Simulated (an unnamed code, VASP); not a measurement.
## AlP: VASP beside the unnamed code

File INCAR:

```
ALGO = Normal
EDIFF = 1E-7
EDIFFG = -0.002
ENCUT = 500
GGA = CA
GGA_COMPAT = F
IBRION = 2
ISIF = 3
ISMEAR = 0
LASPH = T
LCHARG = F
LREAL = F
LWAVE = F
NELM = 120
NELMIN = 4
NSW = 100
PREC = Accurate
SIGMA = 0.01
```

KPOINTS

```
k-points
0
Gamma
  10 10 10
```

The input POSCAR:

```
AlP
1.0
    0.0000000000      2.7255000000      2.7255000000
    2.7255000000      0.0000000000      2.7255000000
    2.7255000000      2.7255000000      0.0000000000
Al P
1 1
Direct
    0.0000000000      0.0000000000      0.0000000000
    0.7500000000      0.7500000000      0.7500000000
```

Input for the unnamed code:

```yaml
crystal:
  lattice:
    - [0.0, 2.7255, 2.7255]
    - [2.7255, 0.0, 2.7255]
    - [2.7255, 2.7255, 0.0]
  atoms:
    - { symbol: Al, position: [0.0, 0.0, 0.0] }
    - { symbol: P, position: [0.75, 0.75, 0.75] }
kpoints:
  mp_grid: { grid: [10, 10, 10] }
scf:
  occupations: { method: fixed }
  algorithm: direct_min
hamiltonian:
  xc: lda
  pseudopotentials: { kind: paw }
relax:
  f_tol: 0.002
  max_steps: 80
  cell: {}
output:
  forces: true
  stress: true
  write_density: true
  write_potential: true
  elf: true
  volumetric_format: npy
```

Alike in both runs: task relaxation of cell and atoms; functional LDA; k mesh 10 × 10 × 10; no spin polarisation.

|  | VASP | unnamed code |
| --- | --- | --- |
| version | VASP 6.6.1 | unnamed code |
| potentials or method | VASP PAW LDA potentials, release 64 (Al, P) | PAW with the unnamed code's default frozen-core files, scalar-relativistic |
| plane-wave cutoff (eV) | 500 | 420 |
| occupations | gaussian, width 0.01 eV | fixed |
| valence electrons in the cell | 8 | 8 |

```csv
,VASP,unnamed code,unnamed code less VASP
"gap on the k mesh at the Fermi level, each at its own relaxed structure (eV)",1.42,1.42,+0.004
relaxed volume (Å³/atom),20.07,20.06,-0.011
relaxed length of the cell vector where the two differ most in proportion (Å),3.843,3.842,-0.0007
```

LDA's correlation is that of Perdew and Zunger in VASP and of Perdew and Wang (1992) in the unnamed code.

Time and hardware:

- unnamed code: 6.6 s of wall time on 1 thread of an Arm Neoverse V2, started by `dft run input.yaml --threads 1 --pin off --max-ram 3072MiB --backend cpu --events-out ev --progress --plain --runs-dir out`.

Each run was timed once on a shared host, so it is rough. The unnamed code's time covers its whole relaxation, of 4 steps. The unnamed code was a development build. These times show the scale of the cost.
